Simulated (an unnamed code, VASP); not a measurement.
## One calculation of ZnSe, two programs

```xyz
2
Lattice="0.0000 2.8324 2.8324 2.8324 0.0000 2.8324 2.8324 2.8324 0.0000" Properties=species:S:1:pos:R:3 pbc="T T T"
Zn    0.0000    0.0000    0.0000
Se    1.4162    1.4162    1.4162
```

Alike in both runs: task single point; functional r2SCANh; k mesh 6 × 6 × 6; no spin polarisation.

```csv
,VASP,unnamed code
version,VASP 6.6.1,unnamed code
potentials or method,"VASP PAW PBE potentials, release 64 (Zn, Se)","plane waves, PAW"
plane-wave cutoff (eV),520,500
occupations,"gaussian, width 0.01 eV",fixed
valence electrons in the cell,18,28
```

```tsv
	VASP	unnamed code	unnamed code less VASP
gap on the k mesh at the Fermi level (eV)	2.48	2.48	-0.008
pressure (GPa)	0.0	0.0	-0.01
```

VASP's potentials were made for PBE, not for r2SCANh. VASP's potentials hold 18 valence electrons a cell and the unnamed code's 28, so a difference there can come from the potentials and not from the codes. The unnamed code's warnings: stress exchange threshold loose, stress scf threshold loose.

Cost of the runs:

|  | VASP | unnamed code |
| --- | --- | --- |
| wall time | not given | 76 s |
| run on | 1 core | 2 threads |
| processor | AMD EPYC 9R45 (Zen 5) | Intel Xeon 6975P-C (Granite Rapids) |
| launch command | `mpirun -np 1 vasp_std > vasp.out` | `dft run input.yaml --threads 2 --pin off --max-ram 4608MiB --backend cpu --events-out ev --progress --plain --runs-dir out` |

Each time is that of a single run on a shared host, so it is rough. A time includes anything else that the run computed. The unnamed code was a development build.
